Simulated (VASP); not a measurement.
# WSe2 in VASP: single point with PBEsol+D4

Aim: the single point of WSe2 with PBEsol+D4.

All numbers are computed with VASP 6.6.1; they aren't measurements. Logs are shortened: lines on timing, memory, paths and dates and some standing lists are left out, and cuts for length are marked.

**1. The cell of the first run**

The cell holds a slab with vacuum, 3 atoms: a = 3.303 Å, b = 3.303 Å, c = 25.040 Å, α = 90.00°, β = 90.00°, γ = 120.00°.

**2. Single point, PBEsol+D4**

Contents of INCAR:

```
PREC     = Accurate       # precision mode
ENCUT    = 400            # plane-wave cutoff, eV
EDIFF    = 1E-6           # SCF threshold, eV
ISMEAR   = 0              # smearing method
SIGMA    = 0.04           # smearing width, eV
LREAL    = F              # projectors in reciprocal space
LASPH    = T              # aspherical terms in the spheres
NELM     = 120            # most SCF steps
ALGO     = Normal         # electronic algorithm
ISIF     = 2              # what is computed and relaxed
LWAVE    = F              # write WAVECAR
LCHARG   = F              # write CHGCAR
LDIPOL   = T            
IDIPOL   = 3            
DIPOL    = 0.5 0.5 0.373
GGA      = PS             # functional
IVDW     = 13             # dispersion correction
NBANDS   = 20             # bands
GGA_COMPAT= F            
NELMDL   = -8
```

Contents of KPOINTS:

```
Automatic mesh
0
Gamma
  12 12 1
```

Contents of POSCAR:

```
WSe2
1.0
    3.3033699307      0.0000000000      0.0000000000
   -1.6516849654      2.8608022781      0.0000000000
    0.0000000000      0.0000000000     25.0400000000
Se W
2 1
Direct
    0.6666666667      0.3333333333      0.3063449405
    0.6666666667      0.3333333333      0.4387269148
    0.3333333333      0.6666666667      0.3724995469
```

Potentials or basis: VASP PAW PBE potentials, release 64 (Se, W_sv).

Launch:

```sh
cat potpaw_PBE.64/Se/POTCAR potpaw_PBE.64/W_sv/POTCAR > POTCAR
mpirun -np 1 vasp_std > vasp.out
```

OUTCAR:

```text
PREC = Accurate
   ENCUT = 400
   EDIFF = 1E-6
   ISMEAR = 0
   LREAL = F
   LASPH = T
   NELM = 120
   ISIF = 2
   GGA = PS
   IVDW = 13
   NELMDL = -8

 ion  position               nearest neighbor table
   1  0.667  0.333  0.306-   3 2.53   3 2.53   3 2.53
   2  0.667  0.333  0.439-   3 2.53   3 2.53   3 2.53
   3  0.333  0.667  0.372-   1 2.53   1 2.53   1 2.53   2 2.53   2 2.53   2 2.53

  LATTYP: Found a hexagonal cell.
 ALAT       =     3.3033699307
 C/A-ratio  =     7.5801380182

  Lattice vectors:

 A1 = (   3.3033699307,   0.0000000000,   0.0000000000)
 A2 = (  -1.6516849654,   2.8608022781,   0.0000000000)
 A3 = (   0.0000000000,   0.0000000000,  25.0400000000)

Analysis of symmetry for initial positions (statically):
=====================================================================
 Subroutine PRICEL returns:
 Original cell was already a primitive cell.

 Routine SETGRP: Setting up the symmetry group for a
 hexagonal supercell.

 Subroutine GETGRP returns: Found  6 space group operations
 (whereof  6 operations were pure point group operations)
 out of a pool of 24 trial point group operations.

The static configuration has the point symmetry C_3v.

Analysis of symmetry for dynamics (positions and initial velocities):
=====================================================================
 Subroutine PRICEL returns:
 Original cell was already a primitive cell.

 Routine SETGRP: Setting up the symmetry group for a
 hexagonal supercell.

 Subroutine GETGRP returns: Found  6 space group operations
 (whereof  6 operations were pure point group operations)
 out of a pool of 24 trial point group operations.

The dynamic configuration has the point symmetry C_3v.

 Subroutine INISYM returns: Found  6 space group operations
 (whereof  6 operations are pure point group operations),
 and found     1 'primitive' translations

----------------------------------------------------------------------------------------

                                     Primitive cell

  volume of cell :     236.6352

  direct lattice vectors                    reciprocal lattice vectors
     3.303369931  0.000000000  0.000000000     0.302721167  0.174776147  0.000000000
    -1.651684965  2.860802278  0.000000000     0.000000000  0.349552294  0.000000000
     0.000000000  0.000000000 25.040000000     0.000000000  0.000000000  0.039936102

[... 83 lines left out ...]
   IBRION =     -1    ionic relax: 0-MD 1-quasi-New 2-CG
   NFREE  =      0    steps in history (QN), initial steepest desc. (CG)
   ISIF   =      2    stress and relaxation
   ISYM   =      2    0-nonsym 1-usesym 2-fastsym
   POTIM  = 0.5000    time-step for ionic-motion
   TEBEG  =    0.0;   TEEND  =   0.0 temperature during run
   PSTRESS=    0.0 pullay stress
   NELECT =      26.0000    total number of electrons
   NUPDOWN=      -1.0000    fix difference up-down
   EMIN   =  10.00;   EMAX   =-10.00  energy-range for DOS
   EFERMI =   0.00;   METHOD = LEGACY
   ISMEAR =     0;   SIGMA  =   0.04  broadening in eV -4-tet -1-fermi 0-gaus
   EFERMI_NEDOS =   21; number of points for ismear=-14 and -15
   IALGO  =     38    algorithm
   IMIX   =      4    mixing-type and parameters
     AMIX     =   0.40;   BMIX     =  1.00
     AMIX_MAG =   1.60;   BMIX_MAG =  1.00
  volume/ion in A,a.u.               =      78.88       532.30
  Fermi-wavevector in a.u.,A,eV,Ry     =   0.784102  1.481739  8.365089  0.614817
  Thomas-Fermi vector in A             =   1.888167
   LORBIT       =      0    0 simple, 1 ext, 2 COOP (PROOUT), +10 PAW based schemes
   GGA     = PS    functional components
   LHFCALC =     F    Hartree Fock is set to
   AEXX    =    0.0000 exact exchange contribution
   IVDW    =    13    specifies the selected vdW correction
   LEPSILON=     F    determine dielectric tensor
   LRPA    =     F    only Hartree local field effects (RPA)
 non-spin polarized calculation
 Gauss-broadening in eV      SIGMA  =   0.04
  energy-cutoff  :      400.00
  volume of cell :      236.64
 maximum number of plane-waves:      4353
 NGX is ok and might be reduce to    24
   NGX = 11   NGY = 11   NGZ = 81

 dipolmoment           0.000000      0.000000      0.000021 electrons x Angstroem

 number of electron      25.9999994 magnetization

 dipolmoment           0.000000      0.000000     -0.000088 electrons x Angstroem

 Free energy of the ion-electron system (eV)
  ---------------------------------------------------
  ext. energy  EPLUGINS =         0.00000000
  ---------------------------------------------------
  free energy    TOTEN  =       -23.22622439 eV

  energy without entropy =      -23.22622439  energy(sigma->0) =      -23.22622439

 E-fermi :  -2.1621     XC(G=0):  -3.2049

 val. band max:       -2.3615016426   @ k =   0.3333   0.3333   0.0000
 cond. band min:      -0.8116117020   @ k =   0.3333   0.3333   0.0000
 fundamental gap:      1.5498899406
 Fermi energy:        -2.1621258815

 k-point     1 :       0.0000    0.0000    0.0000
  band No.  band energies     occupation
      1     -76.3313      2.00000
      2     -40.5736      2.00000
      3     -40.4574      2.00000
      4     -40.4574      2.00000
      5     -17.1711      2.00000
      6     -15.8455      2.00000
[... 426 lines left out ...]
     19       4.0780      0.00000
     20       6.3622      0.00000

------------------------ aborting loop because EDIFF is reached ----------------------------------------

 vacuum level on the upper side and lower side of the slab       (xc-potential included)        -0.008        -0.007

  DFT-D4 for vdW energy calculation

  Edisp (eV):   -0.56565

  FORCE on cell =-STRESS in cart. coord.  units (eV):
  Direction    XX          YY          ZZ          XY          YZ          ZX
  --------------------------------------------------------------------------------------
  -------------------------------------------------------------------------------------
  Total      -1.28116    -1.28116     0.19045     0.00000     0.00000     0.00000
  in kB      -8.67433    -8.67433     1.28944     0.00000     0.00000     0.00000
  external pressure =       -5.35 kB  Pullay stress =        0.00 kB

 VOLUME and BASIS-vectors are now :
 -----------------------------------------------------------------------------
  energy-cutoff  :      400.00
  volume of cell :      236.64
      direct lattice vectors                 reciprocal lattice vectors
     3.303369931  0.000000000  0.000000000     0.302721167  0.174776147  0.000000000
    -1.651684965  2.860802278  0.000000000     0.000000000  0.349552294  0.000000000
     0.000000000  0.000000000 25.040000000     0.000000000  0.000000000  0.039936102

 POSITION                                       TOTAL-FORCE (eV/Angst)
 -----------------------------------------------------------------------------------
      1.65168      0.95360      7.67088        -0.000000      0.000000     -0.077825
      1.65168      0.95360     10.98572         0.000000     -0.000000      0.050658
     -0.00000      1.90720      9.32739         0.000000     -0.000000      0.027167
 -----------------------------------------------------------------------------------
    total drift:                                0.000000     -0.000000      0.000182

  FREE ENERGIE OF THE ION-ELECTRON SYSTEM (eV)
  ---------------------------------------------------
  free  energy   TOTEN  =       -23.7918764420 eV

  energy  without entropy=      -23.7918764420  energy(sigma->0) =      -23.79187644

 vacuum level on the upper side and lower side of the slab         2.814         2.816
```

OSZICAR:

```text
N       E                     dE             d eps       ncg     rms          rms(c)
DAV:   1     0.153794764583E+03    0.15379E+03   -0.11936E+04   912   0.824E+02
DAV:   2    -0.104390114963E+02   -0.16423E+03   -0.16087E+03  1020   0.206E+02
DAV:   3    -0.240566141595E+02   -0.13618E+02   -0.13552E+02  1088   0.590E+01
[... 17 lines left out ...]
DAV:  21    -0.232262088916E+02   -0.29558E-04   -0.11785E-06   812   0.281E-03    0.161E-03
DAV:  22    -0.232262149238E+02   -0.60322E-05   -0.10234E-07   720   0.119E-03    0.699E-04
DAV:  23    -0.232262218977E+02   -0.69739E-05   -0.22104E-07   676   0.112E-03    0.493E-04
DAV:  24    -0.232262239833E+02   -0.20856E-05   -0.70356E-08   700   0.639E-04    0.102E-04
DAV:  25    -0.232262243854E+02   -0.40202E-06   -0.67009E-09   572   0.213E-04
   1 F= -.23791876E+02 E0= -.23791876E+02  d E =-.508699E-14
```

Run time: 2.2 min. Hardware: 1 thread of AMD EPYC 7R43 (Zen 3), shared host; peak memory 0.28 GiB.

What came out:

| Property | Result |
| --- | --- |
| Free energy | -23.7919 eV |
| Largest force | 0.078 eV/Å |
| Band gap on the k mesh | 1.55 eV |
| Dispersion energy per atom | -0.189 eV |

Forces in eV/Å, atoms in the order of the input:
```
Se   0.000  0.000 -0.078
Se   0.000  0.000  0.051
W    0.000  0.000  0.027
```

Caveat: the PAW data sets were made with another functional, which shifts forces and pressure a little; spin-orbit coupling is left out, which moves the levels of the heavy elements.
